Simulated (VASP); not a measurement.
TlSbO2: single point with PBE

The system is TlSbO2.

```
Tl O Sb
1.0
    -2.54707    2.54707    5.51765
     2.54707   -2.54707    5.51765
     2.54707    2.54707   -5.51765
Tl O Sb
2 4 2
Cartesian
  0.0000 2.5471 2.7588
  0.0000 0.0000 0.0000
  0.0000 2.5471 -0.5011
  0.0000 0.0000 7.7754
  2.5471 0.0000 0.5011
  0.0000 0.0000 3.2599
  2.5471 0.0000 2.7588
  0.0000 0.0000 5.5176
```

```
Program             : VASP 6.6.1
Task                : single point
Functional          : PBE
Potentials or basis : VASP PAW PBE potentials, release 64 (Tl_d, O, Sb)
Cutoff              : 600 eV
k mesh              : 8 × 8 × 8
Occupations         : fermi-dirac, width 0.02 eV
Spin                : no spin polarisation
```

```json
{
 "Pressure": "-0.5 GPa",
 "Largest force": "0.024 eV/Å",
 "Band gap on the k mesh": "0.06 eV (least direct gap 0.08 eV)"
}
```

Forces on the atoms (eV/Å):
```
Tl   0.000  0.000  0.000
Tl   0.000  0.000  0.000
O    0.000  0.000 -0.024
O    0.000  0.000 -0.024
O    0.000  0.000  0.024
O    0.000  0.000  0.024
Sb   0.000  0.000  0.000
Sb   0.000  0.000  0.000
```

Stress tensor (GPa, compression positive):
```
-0.44  0.00  0.00
 0.00 -0.44  0.00
 0.00  0.00 -0.58
```

Levels at points of the mesh, in eV from the valence-band top:
| k point | band 28 | band 29 | band 30 | band 31 | band 32 | band 33 |
| --- | --- | --- | --- | --- | --- | --- |
| (0.00, 0.00, 0.00) | -2.94 | -1.67 | -1.02 | 1.89 | 2.54 | 2.54 |
| (0.50, 0.00, 0.00) | -1.37 | -1.06 | -0.86 | 0.96 | 1.32 | 2.16 |
| (0.50, 0.50, 0.00) | -0.80 | -0.21 | -0.21 | 0.08 | 0.08 | 0.52 |
| (0.50, 0.50, 0.50) | -3.28 | -1.66 | -1.66 | 2.46 | 2.46 | 3.08 |

Run time: 11 min on 1 thread of Intel(R) Xeon(R) Platinum 8259CL CPU @ 2.50GHz (Skylake/Cascade Lake), with other jobs on the host, peak memory 0.63 GiB.

Caveat: spin-orbit coupling is left out, which moves the levels of the heavy elements. A k mesh can miss the band edges.
